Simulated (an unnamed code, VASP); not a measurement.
## One calculation of Na5Os3, two programs

File INCAR:

```
PREC = Accurate
ENCUT = 600
EDIFF = 1E-6
ISMEAR = 0
SIGMA = 0.2
LREAL = F
LASPH = T
NELM = 200
ALGO = Normal
ISIF = 2
LWAVE = F
LCHARG = F
ISPIN = 2
MAGMOM = 0 0 0 0 0 1.73 1.73 1.73
LORBIT = 11
LMAXMIX = 4
GGA = PE
NBANDS = 44
GGA_COMPAT = F
```

The input KPOINTS:

```
Automatic mesh
0
Gamma
  4 4 4
```

Contents of POSCAR:

```
Na5Os3
1.0
   -3.3713094996      3.3713094996      3.3713094996
    3.3713094996     -3.3713094996      3.3713094996
    3.3713094996      3.3713094996     -3.3713094996
Na Os
5 3
Direct
    0.0000000000      0.0000000000      0.0000000000
    1.0000000000      1.0000000000      0.5000000000
    0.0000000000      0.5000000000      1.0000000000
    0.5000000000      0.0000000000      0.0000000000
    0.5000000000      0.5000000000      0.5000000000
    0.0000000000      0.5000000000      0.5000000000
    0.5000000000      0.5000000000      0.0000000000
    0.5000000000      0.0000000000      0.5000000000
```

Input for the unnamed code:

```yaml
crystal:
  lattice:
    - [-3.3713094996, 3.3713094996, 3.3713094996]
    - [3.3713094996, -3.3713094996, 3.3713094996]
    - [3.3713094996, 3.3713094996, -3.3713094996]
  atoms:
    - { symbol: Na, position: [0.0, 0.0, 0.0] }
    - { symbol: Na, position: [1.0, 1.0, 0.5] }
    - { symbol: Na, position: [0.0, 0.5, 1.0] }
    - { symbol: Na, position: [0.5, 0.0, 0.0] }
    - { symbol: Na, position: [0.5, 0.5, 0.5] }
    - { symbol: Os, position: [0.0, 0.5, 0.5], spin: 1.73 }
    - { symbol: Os, position: [0.5, 0.5, 0.0], spin: 1.73 }
    - { symbol: Os, position: [0.5, 0.0, 0.5], spin: 1.73 }
basis:
  ecutwfc: 420
kpoints:
  mp_grid: { grid: [4, 4, 4] }
hamiltonian:
  xc: pbe
scf:
  occupations: { method: gaussian, width: 0.2 }
  lower_state_search: "off"
output:
  forces: true
  stress: true
  eigenvalues: true
  populations: true
magnetization:
  spin_polarized: true
```

Alike in both runs: task single point; functional PBE; k mesh 4 × 4 × 4; occupations gaussian, width 0.2 eV; collinear spin.

```csv
,VASP,unnamed code
version,VASP 6.6.1,unnamed code
potentials or method,"VASP PAW PBE potentials, release 64 (Na_pv, Os)","scalar-relativistic, plane waves, PAW"
plane-wave cutoff (eV),600,420
valence electrons in the cell,59,93
```

```tsv
	VASP	unnamed code	unnamed code less VASP
gap on the k mesh at the Fermi level (eV)	none	none	-
pressure (GPa)	0.4	0.4	0.00
net moment per atom (μB)	0.70	0.70	+0.001
size of the moment on the site where the two differ most (μB)	1.80	1.68	-0.121
```

Site moments also hang on the region over which each program counts them. A gap of «none» marks a metal or a gap that the smearing closes. VASP's potentials hold 59 valence electrons a cell and the unnamed code's 93, so a difference there can come from the potentials and not from the codes.

Spin-orbit coupling is off throughout.

Run times:

|  | unnamed code | VASP |
| --- | --- | --- |
| wall time | 9.1 s | not given |
| run on | 1 thread | 1 core |
| processor | Arm Neoverse V2 | Intel Xeon 8259CL |
| launch command | `dft run input.yaml --threads 1 --pin off --max-ram 2048MiB --backend cpu --events-out ev --progress --plain --runs-dir out` | `mpirun -np 1 vasp_std > vasp.out` |

Each run was timed once on a shared host, so it is rough. A time includes anything else that the run computed. The unnamed code was a development build. These times show the scale of the cost.
